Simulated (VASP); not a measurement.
## Hg: relaxation of cell and atoms with PBEsol

Hg:

```
Hg
1.0
    -1.87674    1.87674    1.91684
     1.87674   -1.87674    1.91684
     1.87674    1.87674   -1.91684
Hg
1
Cartesian
  0.0000 0.0000 1.9168
```

```json
{
  "Program": "VASP 6.6.1",
  "Task": "relaxation of cell and atoms",
  "Functional": "PBEsol",
  "Potentials or basis": "VASP PAW PBE potentials, release 64 (Hg)",
  "Cutoff": "600 eV",
  "k mesh": "16 × 16 × 16",
  "Occupations": "gaussian, width 0.1 eV",
  "Spin": "no spin polarisation",
  "Dipole correction": "no",
  "Further INCAR settings": "ALGO = Normal; EDIFF = 1e-06; IBRION = 2; EDIFFG = -0.005; NSW = 100; ISIF = 3"
}
```

- Relaxed volume: 24.17 Å³/atom
- Relaxed cell: a = 3.155 Å, b = 3.155 Å, c = 3.155 Å, α = 109.44°, β = 109.44°, γ = 109.53°
- Space group after relaxing (to 0.1 Å): Im-3m (No. 229)
- Energy gained by relaxing: 27.1 meV/atom
- Ionic steps: 12
- Pressure after relaxing: 0.0 GPa
- Band gap on the k mesh: zero (bands 6 and 7 overlap by 4.37 eV)

The path:
```csv
step,energy change (eV),largest force (eV/Å),pressure (GPa),volume (Å³)
1,0.0000,0.0000,-2.52,27.01
2,-0.0209,0.0000,-1.47,25.38
3,-0.0268,0.0000,0.02,24.18
4,-0.0267,0.0000,-0.07,24.24
5,-0.0268,0.0000,-0.06,24.23
6,-0.0269,0.0000,-0.08,24.21
7,-0.0271,0.0000,0.02,24.16
8,-0.0269,0.0000,0.18,24.07
9,-0.0271,0.0000,0.04,24.13
10,-0.0271,0.0000,0.07,24.13
11,-0.0271,0.0000,-0.16,24.26
12,-0.0271,0.0000,0.02,24.17
```

Final structure:
```
CELL_PARAMETERS angstrom
-1.82192 1.82192 1.82007
1.82192 -1.82192 1.82007
1.82192 1.82192 -1.82007
ATOMIC_POSITIONS crystal
Hg 0.50000 0.50000 0.00000
```

Levels at points of the mesh, in eV from the Fermi level:
```tsv
k point	band 3	band 4	band 5	band 6	band 7	band 8	band 9	band 10
(0.00, 0.00, 0.00)	-6.92	-6.92	-6.06	-6.06	15.12	15.12	15.13	16.04
(0.50, 0.00, 0.00)	-6.13	-6.01	-5.43	-1.26	-1.22	9.41	10.11	14.55
(0.50, 0.50, 0.00)	-6.13	-6.02	-5.43	-1.27	-1.23	9.43	10.12	14.57
(0.50, 0.50, 0.50)	-5.58	-5.58	-5.58	3.14	3.87	3.87	3.89	10.08
```

Run time: 5.1 min on 1 thread of AMD EPYC 9R45 96-Core Processor (Zen 5) (shared host), peak memory 0.24 GiB.

Caveat: the PAW data sets were made with another functional, which shifts forces and pressure a little; spin-orbit coupling is left out, which moves the levels of the heavy elements.
